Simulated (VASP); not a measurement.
# CuSi16 (a cell with a defect) in VASP: further runs, part 2 of 2

VASP 6.6.1.

## 3. Single point, PBE

INCAR

```
SYSTEM = CuSi16
PREC = Accurate ; ENCUT = 520
EDIFF = 1E-6 ; ISMEAR = 0
SIGMA = 0.02 ; LREAL = Auto
LASPH = .TRUE. ; NELM = 80
ALGO = Normal ; ISIF = 2
LWAVE = .FALSE. ; LCHARG = .TRUE.
GGA = PE ; LELF = .TRUE.
LVHAR = .TRUE. ; NELECT = 74.0
NBANDS = 52
```

KPOINTS

```
regular mesh
0
G
  2 2 2
  0 0 0
```

POSCAR

```
CuSi16
1.0
    0.0000000000      5.4300000000      5.4300000000
    5.4300000000      0.0000000000      5.4300000000
    5.4300000000      5.4300000000      0.0000000000
Si Cu
16 1
Direct
   -0.0029518416     -0.0028398711     -0.0078818600
    0.1190340700      0.1192779006      0.1225504604
   -0.0040380295     -0.0042126151      0.4955453959
    0.1205233886      0.1200160221      0.6202342541
    0.0048930939      0.4950450276     -0.0056019337
    0.1333302947      0.6247936464      0.1242975138
   -0.0022693370      0.4919098527      0.4966627072
    0.1195086556      0.6228429098      0.6185088398
    0.4946968692      0.0057760589     -0.0060585635
    0.6247142726      0.1335269797      0.1239593923
    0.4924122468     -0.0024772560      0.4963606814
    0.6230661142      0.1195664825      0.6182149171
    0.5129932781      0.5131941989      0.0118058011
    0.6366224678      0.6374508287      0.1352823204
    0.4955240331      0.4955052486      0.5034947514
    0.6253085635      0.6250708103      0.6322814917
    0.3891211786      0.3899679558      0.8877489871
```

Potentials or basis: VASP PAW PBE potentials, release 64 (Si, Cu).

Run with:

```sh
cat potpaw_PBE.64/Si/POTCAR potpaw_PBE.64/Cu/POTCAR > POTCAR
mpirun -np 1 vasp_std > vasp.out
```

OUTCAR:

```text
SYSTEM = CuSi16
   PREC = Accurate
   ENCUT = 520
   EDIFF = 1E-6
   ISMEAR = 0
   LREAL = Auto
   LASPH = .TRUE.
   NELM = 80
   ISIF = 2
   GGA = PE
   NELECT = 74.0

 ion  position               nearest neighbor table
   1  0.997  0.997  0.992-   4 2.33  10 2.34   6 2.34   2 2.35
   2  0.119  0.119  0.123-   3 2.34   1 2.35   9 2.36   5 2.36  17 2.95
   3  0.996  0.996  0.496-  12 2.34   8 2.34   2 2.34   4 2.34
   4  0.121  0.120  0.620-   1 2.33  11 2.33   7 2.33   3 2.34
   5  0.005  0.495  0.994-  14 2.32   2 2.36   8 2.36  17 2.43   6 2.43
   6  0.133  0.625  0.124-   7 2.34   1 2.34  13 2.39   5 2.43  17 2.56
   7  0.998  0.492  0.497-   4 2.33   6 2.34  16 2.34   8 2.35
   8  0.120  0.623  0.619-   3 2.34   7 2.35   5 2.36  15 2.36  17 2.94
   9  0.495  0.006  0.994-  14 2.32   2 2.36  12 2.36  17 2.43  10 2.43
  10  0.625  0.134  0.124-   1 2.34  11 2.34  13 2.39   9 2.43  17 2.57
  11  0.492  0.998  0.496-   4 2.33  10 2.34  16 2.34  12 2.35
  12  0.623  0.120  0.618-   3 2.34  11 2.35   9 2.36  15 2.36  17 2.94
  13  0.513  0.513  0.012-  17 2.33  14 2.33  16 2.39   6 2.39  10 2.39
[... 209 lines left out ...]

 k-point     1 :       0.0000    0.0000    0.0000
  band No.  band energies     occupation
      1      -5.8951      2.00000
      2      -3.5516      2.00000
      3      -3.5049      2.00000
      4      -3.4716      2.00000
      5      -3.4698      2.00000
      6      -2.0463      2.00000
[... 405 lines left out ...]
     48      10.5014      0.00000
     49      10.5089      0.00000
 [bands above 49 left out]

------------------------ aborting loop because EDIFF is reached ----------------------------------------

  FORCE on cell =-STRESS in cart. coord.  units (eV):
  Direction    XX          YY          ZZ          XY          YZ          ZX
  --------------------------------------------------------------------------------------
  -------------------------------------------------------------------------------------
  Total       -1.8059733     -1.8182287     -1.8035281      0.2203908      0.1987302      0.1739453
  in kB       -9.0363369     -9.0976581     -9.0241022      1.1027436      0.9943632      0.8703498
  external PRESSURE =      -9.0526990 kB  Pullay stress =       0.0000000 kB

 VOLUME and BASIS-vectors are now :
 -----------------------------------------------------------------------------
  energy-cutoff  :      520.00
  volume of cell :      320.21
      direct lattice vectors                 reciprocal lattice vectors
     0.000000000  5.430000000  5.430000000    -0.092081031  0.092081031  0.092081031
     5.430000000  0.000000000  5.430000000     0.092081031 -0.092081031  0.092081031
     5.430000000  5.430000000  0.000000000     0.092081031  0.092081031 -0.092081031

 POSITION                                       TOTAL-FORCE (eV/Angst)
 -----------------------------------------------------------------------------------
     10.80178     10.80117     10.82855         0.000255      0.005626      0.003051
      1.31313      1.31180      1.29403         0.004500     -0.005065     -0.005991
      8.09794      8.09888     10.81520        -0.001877      0.001708      0.003429
      4.01956      4.02231      1.30613        -0.003069     -0.004979      0.002651
      8.08768      5.42615      2.71466        -0.001545      0.004083      0.005109
      4.06756      1.39892      4.11661         0.009649     -0.008605     -0.009455
[... 9 lines left out ...]
      6.82742      6.82871      6.78956        -0.014374     -0.017003      0.017672
      6.93800      6.93340      4.23045        -0.010383     -0.018192     -0.006079
 -----------------------------------------------------------------------------------
    total drift:                                0.004666      0.006150      0.005020

  FREE ENERGIE OF THE ION-ELECTRON SYSTEM (eV)
  ---------------------------------------------------
  free  energy   TOTEN  =       -94.2209519058 eV

  energy  without entropy=      -94.2209519058  energy(sigma->0) =      -94.22095191
```

Wall time 6.4 min (1 thread of Intel Xeon Platinum 8259CL at 2.50GHz (Skylake/Cascade Lake), shared host); peak memory 0.49 GiB.

Results:

```
Free energy   : -94.2210 eV
Largest force : 0.028 eV/Å
```

Forces on the atoms (eV/Å):
```
Si   0.000  0.006  0.003
Si   0.004 -0.005 -0.006
Si  -0.002  0.002  0.003
Si  -0.003 -0.005  0.003
Si  -0.002  0.004  0.005
Si   0.010 -0.009 -0.009
Si   0.011 -0.004  0.004
Si  -0.007  0.004  0.002
Si  -0.006  0.008 -0.006
Si   0.003  0.013 -0.003
Si  -0.004  0.011  0.001
Si   0.002 -0.012  0.005
Si   0.010  0.014  0.003
Si  -0.003  0.000 -0.001
Si   0.010  0.009 -0.016
Si  -0.014 -0.017  0.018
Cu  -0.010 -0.018 -0.006
```

Caveat: the k points lie up to 0.50 Å⁻¹ apart; the cell carries a net charge on a neutralising background, which shifts energy and pressure; the cell is charged against a uniform background, so pressure and absolute levels hang on convention.

## 4. Single point, PBE

INCAR

```
PREC = Accurate ; ENCUT = 520
EDIFF = 1E-6 ; ISMEAR = 0
SIGMA = 0.02 ; LREAL = Auto
LASPH = True ; NELM = 100
ALGO = Normal ; ISIF = 2
LWAVE = False ; LCHARG = True
GGA = PE ; LELF = True
LVHAR = True ; NBANDS = 52
NELECT = 74.0
```

KPOINTS

```
Automatic mesh
0
Gamma
  2 2 2
```

POSCAR

```
CuSi16
1.0
    0.0000000000      5.4300000000      5.4300000000
    5.4300000000      0.0000000000      5.4300000000
    5.4300000000      5.4300000000      0.0000000000
Si Cu
16 1
Direct
    0.0065567219      0.0062399632     -0.0257629834
    0.1216784530      0.1223697974      0.1169876611
    0.0011007366      0.0013244936      0.4897705341
    0.1315276243      0.1315217311      0.6030867403
   -0.0145728361      0.5045151934      0.0007376611
    0.1263953959      0.6352848987      0.1198952118
   -0.0011127993      0.5041465009      0.4919393186
    0.1136041436      0.6286820442      0.6268107735
    0.5041933702     -0.0138775322      0.0007858195
    0.6354883057      0.1268190608      0.1197183241
    0.5042074586     -0.0009538674      0.4918203499
    0.6284382136      0.1137965930      0.6269767035
    0.5102360037      0.5101290055      0.0075544199
    0.6176709945      0.6185807551      0.1630849908
    0.4870905157      0.4872247698      0.5347093002
    0.6265123389      0.6266723757      0.6331965009
    0.3498096685      0.3500945672      0.9612584715
```

Run with:

```sh
cat potpaw_PBE.64/Si/POTCAR potpaw_PBE.64/Cu/POTCAR > POTCAR
mpirun -np 1 vasp_std > vasp.out
```

Run time: 6.7 min. Hardware: 1 thread of Intel Xeon Platinum 8259CL at 2.50GHz (Skylake/Cascade Lake), shared host; peak memory 0.49 GiB.

Results (log left out):

```
Free energy   : -94.2218 eV
Largest force : 0.035 eV/Å
```

Forces in eV/Å, atoms in the order of the input:
```
Si   0.001 -0.004  0.008
Si   0.008  0.020 -0.026
Si  -0.003 -0.001 -0.002
Si   0.001 -0.001  0.006
Si   0.021 -0.002  0.018
Si   0.010 -0.006 -0.019
Si  -0.010  0.009 -0.002
Si   0.011 -0.003  0.004
Si   0.002  0.019  0.010
Si  -0.015  0.015 -0.028
Si   0.007 -0.010 -0.002
Si  -0.007  0.006  0.007
Si  -0.003 -0.017 -0.004
Si  -0.019 -0.006 -0.003
Si   0.009  0.005  0.012
Si  -0.005 -0.006 -0.001
Cu  -0.007 -0.017  0.021
```

Levels at points of the mesh, in eV from the Fermi level:
```csv
k point,band 35,band 36,band 37,band 38,band 39,band 40
"(0.00, 0.00, 0.00)",-0.64,-0.20,-0.09,0.09,0.38,0.58
"(0.50, 0.00, 0.00)",-0.91,-0.85,-0.75,0.55,1.11,1.24
"(0.00, 0.50, 0.00)",-0.91,-0.85,-0.75,0.55,1.11,1.24
"(0.00, 0.00, 0.50)",-0.89,-0.67,-0.51,0.52,1.00,1.33
"(0.50, 0.50, 0.50)",-0.89,-0.88,-0.81,0.49,1.15,1.23
"(0.50, 0.50, 0.00)",-1.51,-1.42,-1.14,0.67,0.97,1.94
"(0.00, 0.50, 0.50)",-1.47,-1.44,-1.09,0.65,0.98,1.93
"(0.50, 0.00, 0.50)",-1.47,-1.44,-1.09,0.65,0.98,1.93
```

Caveat: the k points lie up to 0.50 Å⁻¹ apart; the cell carries a net charge on a neutralising background, which shifts energy and pressure; the cell is charged against a uniform background, so pressure and absolute levels hang on convention.

## 5. Single point, PBE

INCAR

```
SYSTEM = CuSi16
  PREC = Accurate
  ENCUT = 520
  EDIFF = 1E-6
  ISMEAR = 0
  SIGMA = 0.02
  LREAL = Auto
  LASPH = .TRUE.
  NELM = 80
  ALGO = Normal
  ISIF = 2
  LWAVE = .FALSE.
  LCHARG = .TRUE.
  GGA = PE
  LELF = .TRUE.
  LVHAR = .TRUE.
  NBANDS = 52
  NELECT = 74.0
```

KPOINTS

```
Automatic mesh
0
G
  2 2 2
  0 0 0
```

POSCAR

```
CuSi16
1.0
    0.0000000000      5.4300000000      5.4300000000
    5.4300000000      0.0000000000      5.4300000000
    5.4300000000      5.4300000000      0.0000000000
Si Cu
16 1
Direct
    0.0075935543      0.0244828729     -0.0385858195
    0.1211751381      0.1161992634      0.1236484346
   -0.0031210866     -0.0058910681      0.4975021179
    0.1382412523      0.1338686924      0.5898235727
   -0.0100999079      0.5070698895      0.0046562615
    0.1150705341      0.6530878453      0.1166852670
   -0.0011267956      0.5113487109      0.4910860958
    0.1211739411      0.6199568140      0.6325430018
    0.5036205341     -0.0138892265      0.0074654696
    0.6398393186      0.1157109576      0.1236755985
    0.5117686004     -0.0060260589      0.4976538674
    0.6241998158      0.1171889503      0.6346594843
    0.4988851750      0.5065925414      0.0044498158
    0.6188004604      0.6120844383      0.1500078269
    0.4938498158      0.4911273481      0.5211651013
    0.6265022099      0.6198368324      0.6324097606
    0.2751219153      0.2861335175      1.1640528545
```

Run with:

```sh
cat potpaw_PBE.64/Si/POTCAR potpaw_PBE.64/Cu/POTCAR > POTCAR
mpirun -np 1 vasp_std > vasp.out
```

It took 7.8 min on 1 thread of Intel Xeon Platinum 8259CL at 2.50GHz (Skylake/Cascade Lake), shared host; peak memory 0.49 GiB.

Results (log left out):

* Free energy: -94.2220 eV
* Largest force: 0.034 eV/Å

Forces on the atoms (eV/Å):
```
Si  -0.002  0.006 -0.018
Si   0.010 -0.017  0.002
Si   0.006 -0.007 -0.007
Si   0.014 -0.006  0.010
Si  -0.026 -0.015 -0.015
Si  -0.005  0.019 -0.004
Si   0.001  0.008 -0.007
Si  -0.002  0.011  0.009
Si  -0.027 -0.018  0.008
Si   0.020  0.002  0.019
Si   0.002  0.002  0.011
Si  -0.002  0.000 -0.003
Si  -0.017  0.006  0.007
Si   0.008  0.004  0.002
Si   0.003  0.000  0.001
Si  -0.001 -0.011 -0.010
Cu   0.017  0.016 -0.006
```

Levels at points of the mesh, in eV from the Fermi level:
```
           k point  band 34  band 35  band 36  band 37  band 38  band 39  band 40  band 41
(0.00, 0.00, 0.00)    -1.02    -0.64    -0.20    -0.09     0.09     0.39     0.58     0.61
(0.50, 0.00, 0.00)    -0.95    -0.91    -0.85    -0.75     0.55     1.11     1.24     1.30
(0.00, 0.50, 0.00)    -0.95    -0.89    -0.88    -0.81     0.49     1.15     1.23     1.31
(0.00, 0.00, 0.50)    -0.91    -0.89    -0.67    -0.51     0.52     1.00     1.33     1.37
(0.50, 0.50, 0.50)    -0.95    -0.91    -0.85    -0.75     0.55     1.11     1.24     1.30
(0.50, 0.50, 0.00)    -1.54    -1.46    -1.44    -1.09     0.65     0.98     1.93     2.05
(0.00, 0.50, 0.50)    -1.51    -1.51    -1.42    -1.13     0.67     0.97     1.94     2.04
(0.50, 0.00, 0.50)    -1.54    -1.47    -1.44    -1.09     0.65     0.98     1.93     2.05
```

Caveat: the k points lie up to 0.50 Å⁻¹ apart; the cell carries a net charge on a neutralising background, which shifts energy and pressure; the cell is charged against a uniform background, so pressure and absolute levels hang on convention.
